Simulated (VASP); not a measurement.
Set up this calculation in VASP 6.6.1, as the native input.

```
Task                   : single point
Functional             : PBE
Potentials or basis    : VASP PAW PBE potentials, release 64 (Ti_sv, Ge_d, Ru_pv)
Cutoff                 : 500 eV
k mesh                 : 3 × 3 × 5
Occupations            : gaussian, width 0.2 eV
Spin                   : no spin polarisation
Dipole correction      : no
Further INCAR settings : ALGO = Normal; EDIFF = 1e-06; NBANDS = 50
```

The structure of TiGeRu4 lies in POSCAR:

```
TiGeRu4
1.0
    5.7094941591      0.0000000000      0.0000000000
    0.0000000000      5.7094941591      0.0000000000
    0.0000000000      0.0000000000      3.8159587565
Ti Ge Ru
1 1 4
Direct
    0.5000000000      0.5000000000      0.5000000000
    0.0000000000      0.0000000000      0.5000000000
    0.8009113731      0.5000000000      0.0000000000
    0.1990886269      0.5000000000      0.0000000000
    0.5000000000      0.8009113731      0.0000000000
    0.5000000000      0.1990886269      0.0000000000
```

The cell was generated, and may not be a known phase.

The input as run:

INCAR

```
SYSTEM = TiGeRu4
PREC = Accurate
ENCUT = 500
EDIFF = 1E-6
ISMEAR = 0
SIGMA = 0.2
LREAL = .FALSE.
LASPH = .TRUE.
NELM = 120
ALGO = Normal
ISIF = 2
LWAVE = .FALSE.
LCHARG = .FALSE.
GGA = PE
NBANDS = 50
GGA_COMPAT = .FALSE.
```

KPOINTS

```
Automatic mesh
0
G
  3 3 5
  0 0 0
```

Potentials or basis: VASP PAW PBE potentials, release 64 (Ti_sv, Ge_d, Ru_pv).

Run with:

```sh
$ cat potpaw_PBE.64/Ti_sv/POTCAR potpaw_PBE.64/Ge_d/POTCAR potpaw_PBE.64/Ru_pv/POTCAR > POTCAR
$ mpirun -np 1 vasp_std > vasp.out
```

It gave:

```
Pressure               : 0.3 GPa
Largest force          : 0.037 eV/Å
Band gap on the k mesh : zero (bands 41 and 42 overlap by 0.23 eV)
```

Caveat: the k points lie up to 0.37 Å⁻¹ apart.

Run time: 62 s on 1 thread of Intel(R) Xeon(R) Processor (Emerald Rapids), with other jobs on the host, peak memory 0.23 GiB.
